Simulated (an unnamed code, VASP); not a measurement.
Two plane-wave programs on C

```
C
1.0
     0.00000    1.82332    1.61619
     1.82332    0.00000    1.61619
     1.82332    1.82332    0.00000
C
2
Direct
  0.50000 0.50000 0.50000
  0.75000 0.75000 0.75000
```

Alike in both runs: task single point; functional LDA; k mesh 12 × 12 × 12; occupations gaussian, width 0.05 eV; no spin polarisation.

|  | VASP | unnamed code |
| --- | --- | --- |
| version | VASP 6.6.1 | unnamed code |
| potentials or method | VASP PAW LDA potentials, release 64 (C), cutoff 520 eV | scalar-relativistic, plane waves, PAW |
| valence electrons in the cell | 8 | 8 |

|  | VASP | unnamed code | unnamed code less VASP |
| --- | --- | --- | --- |
| gap on the k mesh at the Fermi level (eV) | 1.23 | 1.24 | +0.013 |
| least direct gap on the mesh (eV) | 3.74 | 3.74 | -0.002 |
| pressure (GPa) | 13.8 | 12.0 | -1.81 |
| traceless stress, the component that is largest in VASP (GPa) | 68.70 | 68.84 | +0.144 |

LDA's correlation is that of Perdew and Zunger in VASP and of Perdew and Wang (1992) in the unnamed code.

Time and hardware:

- unnamed code: 1.5 s of wall time on 1 thread of an Arm Neoverse V2, started by `dft run input.yaml --threads 1 --pin off --max-ram 2048MiB --backend cpu --events-out ev --progress --plain --runs-dir out`.

Each time is that of a single run on a host shared with other jobs, which can slow it. A time includes anything else that the run computed. The unnamed code was a development build.
